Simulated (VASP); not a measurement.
Runs of VASP 6.6.1 on P. It takes space group P2/m (No. 10, monoclinic). The conventional cell has a = 2.425 Å, b = 2.439 Å, c = 4.852 Å, α = 90.00°, β = 90.24°, γ = 90.00°. Within 3.2 Å of P (site symmetry m) lie 6 P at 2.42 to 2.44 Å. This isn't the form of P at room conditions, which is orthorhombic.

| smearing | gap on the mesh (eV) | pressure (GPa) | largest force (eV/Å) |
| --- | --- | --- | --- |
| fermi-dirac 0.3 eV | none | (a) | 0.01 |
| fermi-dirac 0.2 eV | none | 2.4 | 0.01 |
| methfessel-paxton 0.2 eV | none | 2.3 | - |
| fermi-dirac 0.1 eV | none | 2.3 | 0.01 |
| fermi-dirac 0.05 eV | none | 2.3 | - |

Alike in all rows: task single point; level PBE; potentials or basis VASP PAW PBE potentials, release 64 (P); no spin polarisation; cell as given; k mesh 18 × 18 × 10; cutoff (eV) 520.

Question: Estimate the missing entries.

Answer: (a) 2.7.

Caveats: so wide a smearing shifts energies and pressures (at least some runs).

A gap of «none» marks levels without a gap at the run's occupations.

Cost: 5 timed runs behind this (PBE single point; inputs of 2 atoms) took 81 s to 1.7 min of wall time each (median 88 s), on one MPI rank of Intel Xeon 6975P-C (Granite Rapids). Launch command: `mpirun -np 1 vasp_std > vasp.out`. The hosts were shared with other jobs, which can slow a run.
